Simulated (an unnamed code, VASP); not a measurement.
# Two plane-wave programs on CsSb6

```
Cs Sb
1.0
     6.01448    0.00000    0.00000
     0.00000    6.01448    0.00000
     0.00000    0.00000    6.01448
Cs Sb
1 6
Cartesian
  0.0000 0.0000 0.0000
  1.1966 3.0072 3.0072
  3.0072 3.0072 4.8179
  3.0072 3.0072 1.1966
  3.0072 1.1966 3.0072
  3.0072 4.8179 3.0072
  4.8179 3.0072 3.0072
```

Change from the starting cell: species swapped into the GdB6 type (Pm-3m, No. 221).

Alike in both runs: task relaxation of cell and atoms; functional PBE; k mesh 4 × 4 × 4; occupations gaussian, width 0.1 eV; no spin polarisation.

|  | VASP | unnamed code |
| --- | --- | --- |
| version | VASP 6.6.1 | unnamed code |
| potentials or method | VASP PAW PBE potentials, release 64 (Cs_sv, Sb), cutoff 600 eV | scalar-relativistic, plane waves, PAW |
| valence electrons in the cell | 39 | 99 |

|  | VASP | unnamed code | unnamed code less VASP |
| --- | --- | --- | --- |
| gap on the k mesh at the Fermi level, each at its own relaxed structure (eV) | none | none | - |
| relaxed volume (Å³/atom) | 57.30 | 57.58 | +0.280 |
| relaxed cell length with the largest relative difference (Å) | 7.375 | 7.387 | +0.0120 |

A gap of «none» marks a metal or a gap that the smearing closes. VASP's potentials hold 39 valence electrons a cell and the unnamed code's 99, so a difference there can come from the potentials and not from the codes.

Spin-orbit coupling is off throughout. Noted on VASP's run: the volume moved by over 15 %.

Run times:

|  | VASP | unnamed code |
| --- | --- | --- |
| wall time | not given | 5.0 min |
| run on | 1 core | 1 thread |
| processor | AMD EPYC 7R13 (Zen 3) | Arm Neoverse N1 |
| launch command | `mpirun -np 1 vasp_std > vasp.out` | `dft run input.yaml --threads 1 --pin off --max-ram 2048MiB --backend cpu --events-out ev --progress --plain --runs-dir out` |

Each time is that of a single run on a host shared with other jobs, which can slow it. The unnamed code's time covers its whole relaxation, of 12 steps. The unnamed code was a development build. These times show the scale of the cost.
